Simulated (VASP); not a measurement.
# NiO (F-43m) in VASP: settings compared, part 2 of 2

VASP 6.6.1.

## Step 5: Single point, PBE, collinear spin, ferromagnetic start

This run uses another cell than the first one, of 12.15 Å³/atom.

The input, INCAR:

```
  ALGO = Normal
  EDIFF = 1E-6
  ENCUT = 1340
  GGA = PE
  GGA_COMPAT = F
  ISIF = 2
  ISMEAR = -1
  ISPIN = 2
  LASPH = T
  LCHARG = T
  LELF = T
  LMAXMIX = 4
  LORBIT = 11
  LREAL = F
  LVHAR = T
  LWAVE = F
  MAGMOM = 1 0
  NBANDS = 23
  NELM = 200
  PREC = Accurate
  SIGMA = 0.05
```

The input, KPOINTS:

```
k-points
0
Gamma
  10 10 10
```

The input, POSCAR:

```
NiO
1.0
    0.0000000000      2.2986717382      2.2986717382
    2.2986717382      0.0000000000      2.2986717382
    2.2986717382      2.2986717382      0.0000000000
Ni O
1 1
Direct
    0.0000000000      0.0000000000      0.0000000000
    0.2500000000      0.2500000000      0.2500000000
```

Potentials or basis: VASP PAW PBE potentials, release 64 (Ni_sv_GW, O_h).

Launch:

```sh
> cat potpaw_PBE.64/Ni_sv_GW/POTCAR potpaw_PBE.64/O_h/POTCAR > POTCAR
> mpirun -np 1 vasp_std > vasp.out
```

It took 6.6 min on 1 thread of Intel Xeon Platinum 8259CL at 2.50GHz (Skylake/Cascade Lake), shared host; peak memory 0.43 GiB.

It converged, with:

```
Free energy                                           : -12.5153 eV
Pressure                                              : -9.3 GPa
Band gap on the k mesh                                : zero (filled and empty bands overlap)
Net moment                                            : 1.99 μB per cell
Site moments                                          : Ni +1.57; O +0.28 μB
Valence electrons inside the program's atomic spheres : Ni 16.14; O 3.32
```

Levels at points of the mesh, in eV from the Fermi level:
Spin up:
| k point | band 10 | band 11 | band 12 | band 13 | band 14 | band 15 | band 16 | band 17 |
| --- | --- | --- | --- | --- | --- | --- | --- | --- |
| (0.00, 0.00, 0.00) | -2.35 | -0.04 | -0.04 | -0.04 | 0.23 | 13.65 | 13.65 | 13.65 |
| (0.50, 0.00, 0.00) | -2.31 | -2.31 | -0.77 | -0.77 | 5.43 | 6.93 | 13.21 | 13.21 |
| (0.50, 0.50, 0.00) | -2.11 | -1.90 | -1.90 | -1.76 | 5.16 | 9.12 | 10.84 | 13.78 |
Spin down:
```csv
k point,band 8,band 9,band 10,band 11,band 12,band 13,band 14,band 15
"(0.00, 0.00, 0.00)",-4.55,-1.27,-1.27,0.53,1.63,1.63,1.63,13.92
"(0.50, 0.00, 0.00)",-4.34,-1.08,-1.08,-0.64,0.81,0.81,5.76,7.43
"(0.50, 0.50, 0.00)",-4.05,-1.31,-1.00,-0.73,-0.04,-0.04,5.61,9.78
```

Caveat: the cell stands under tension; a cell with one magnetic atom can't hold antiferromagnetic order, which such compounds often take; semilocal functionals often make such compounds metallic where correlation or magnetic order opens a gap, which also shifts bond lengths. With open d or f shells a metallic result of PBE can be an artefact of self-interaction; +U or a hybrid may open a gap.

## Step 6: Single point, PBE, collinear spin, ferromagnetic start

This run uses another cell than the first one, of 12.62 Å³/atom.

The input, INCAR:

```
SYSTEM = NiO
ALGO = Normal
EDIFF = 1E-6
ENCUT = 1340
GGA = PE
GGA_COMPAT = .False.
ISIF = 2
ISMEAR = -1
ISPIN = 2
LASPH = .True.
LCHARG = .False.
LMAXMIX = 4
LORBIT = 11
LREAL = .False.
LWAVE = .False.
MAGMOM = 1 0
NBANDS = 23
NELM = 200
PREC = Accurate
SIGMA = 0.05
```

The input, KPOINTS:

```
k-points
0
Gamma
  10 10 10
  0 0 0
```

The input, POSCAR:

```
NiO
1.0
    0.0000000000      2.3283352904      2.3283352904
    2.3283352904      0.0000000000      2.3283352904
    2.3283352904      2.3283352904      0.0000000000
Ni O
1 1
Direct
    0.0000000000      0.0000000000      0.0000000000
    0.2500000000      0.2500000000      0.2500000000
```

Potentials or basis: VASP PAW PBE potentials, release 64 (Ni_sv_GW, O_h).

Launch:

```sh
> cat potpaw_PBE.64/Ni_sv_GW/POTCAR potpaw_PBE.64/O_h/POTCAR > POTCAR
> mpirun -np 1 vasp_std > vasp.out
```

It took 4.3 min on 1 thread of Intel Xeon Platinum 8488C (Sapphire Rapids), shared host; peak memory 0.44 GiB.

The run converged. Its results:

```yaml
Free_energy: -12.4495 eV
Pressure: -13.1 GPa
Band_gap_on_the_k_mesh: zero (filled and empty bands overlap)
Net_moment: 2.00 μB per cell
Site_moments: Ni +1.57; O +0.28 μB
Valence_electrons_inside_the_program's_atomic_spheres: Ni 16.11; O 3.31
```

Levels at points of the mesh, in eV from the Fermi level:
Spin up:
```
           k point  band 9  band 10  band 11  band 12  band 13  band 14  band 15  band 16  band 17  band 18
(0.00, 0.00, 0.00)   -2.29    -2.29    -0.11    -0.11    -0.11     0.18    13.39    13.39    13.39    19.56
(0.50, 0.00, 0.00)   -2.56    -2.27    -2.27    -0.80    -0.80     5.27     6.79    12.97    12.97    16.66
(0.50, 0.50, 0.00)   -2.97    -2.07    -1.88    -1.88    -1.73     5.10     8.76    10.72    13.45    13.45
```
Spin down:
| k point | band 9 | band 10 | band 11 | band 12 | band 13 | band 14 |
| --- | --- | --- | --- | --- | --- | --- |
| (0.00, 0.00, 0.00) | -1.22 | -1.22 | 0.48 | 1.56 | 1.56 | 1.56 |
| (0.50, 0.00, 0.00) | -1.04 | -1.04 | -0.60 | 0.79 | 0.79 | 5.60 |
| (0.50, 0.50, 0.00) | -1.21 | -0.97 | -0.71 | -0.02 | -0.02 | 5.53 |

Caveat: the cell stands under tension; a cell with one magnetic atom can't hold antiferromagnetic order, which such compounds often take; semilocal functionals often make such compounds metallic where correlation or magnetic order opens a gap, which also shifts bond lengths. With open d or f shells a metallic result of PBE can be an artefact of self-interaction; +U or a hybrid may open a gap.

## Step 7: Overview

```csv
level,potentials or basis,cell,k mesh,cutoff (eV),grid for exact exchange (PRECFOCK),share of exact exchange,screening parameter,gap on the mesh (eV),pressure (GPa),moment (μB)
PBE,"VASP PAW PBE potentials, release 64 (Ni_sv_GW, O_h)","a = 3.164 Å, angles 60.0°, 2 atoms",10 × 10 × 10,1340,-,-,-,none,1.2,1.93
PBE-based screened hybrid with 25 % exact exchange,"VASP PAW PBE potentials, release 64 (Ni_sv_GW, O)","a = 3.229 Å, angles 60.0°, 2 atoms",5 × 5 × 5,520,Normal,0.25,0.3 1/Å,none,-13.3,2.00
HSE06,"VASP PAW PBE potentials, release 64 (Ni_sv_GW, O)","a = 3.143 Å, angles 60.0°, 2 atoms",5 × 5 × 5,520,Normal,0.25,0.2079 1/Å,none,-2.2,2.00
PBE,"VASP PAW PBE potentials, release 64 (Ni_sv_GW, O_h)","a = 3.251 Å, angles 60.0°, 2 atoms",10 × 10 × 10,1340,-,-,-,none,-9.3,1.99
PBE,"VASP PAW PBE potentials, release 64 (Ni_sv_GW, O_h)","a = 3.293 Å, angles 60.0°, 2 atoms",10 × 10 × 10,1340,-,-,-,none,-13.1,2.00
```

Alike in all rows: task single point; spin collinear, ferromagnetic start; smearing fermi-dirac 0.05 eV.

Caveats: some runs use coarse meshes; a cell with one magnetic atom can't hold antiferromagnetic order, which such compounds often take; semilocal functionals often make such compounds metallic where correlation or magnetic order opens a gap, which also shifts bond lengths (at least some runs); the PAW data sets were made with another functional, which shifts forces and pressure a little (at least some runs); the cell stands under tension (at least some runs).

Total energies depend on the potentials used, so only differences within one code and one set of settings carry meaning.
